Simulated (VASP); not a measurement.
# PtSe2: vibrations by perturbation theory with PBE

The system is PtSe2.

```
CELL_PARAMETERS angstrom
3.72400 0.00000 0.00000
-1.86200 3.22508 0.00000
0.00000 0.00000 5.06200
ATOMIC_POSITIONS crystal
Pt 0.00000 0.00000 0.00000
Se 0.33333 0.66667 0.25000
Se 0.66667 0.33333 0.75000
```

| Quantity | Value |
| --- | --- |
| Program | VASP 6.6.1 |
| Task | vibrations by perturbation theory |
| Functional | PBE |
| Potentials or basis | VASP PAW PBE potentials, release 64 (Pt, Se) |
| Cutoff | 520 eV |
| k mesh | 10 × 10 × 6 |
| Occupations | fermi-dirac, width 0.1 eV |
| Spin | no spin polarisation |
| Dipole correction | no |
| Further INCAR settings | ALGO = Normal; EDIFF = 1e-08; IBRION = 8; NSW = 1 |

| Item | Value |
| --- | --- |
| Highest phonon frequency at Γ, LO-TO splitting left out | 227 cm⁻¹ |

Phonon frequencies in cm⁻¹ (negative: imaginary):
| q point | frequencies |
| --- | --- |
| (0.000, 0.000, 0.000) | 0 0 0 178 178 209 227 227 227 |

Run time: 13 min on 1 thread of Intel(R) Xeon(R) Platinum 8275CL CPU @ 3.00GHz (Skylake/Cascade Lake) (shared host), peak memory 0.78 GiB.

Caveat: the cell stands under pressure or tension, which shifts response properties.
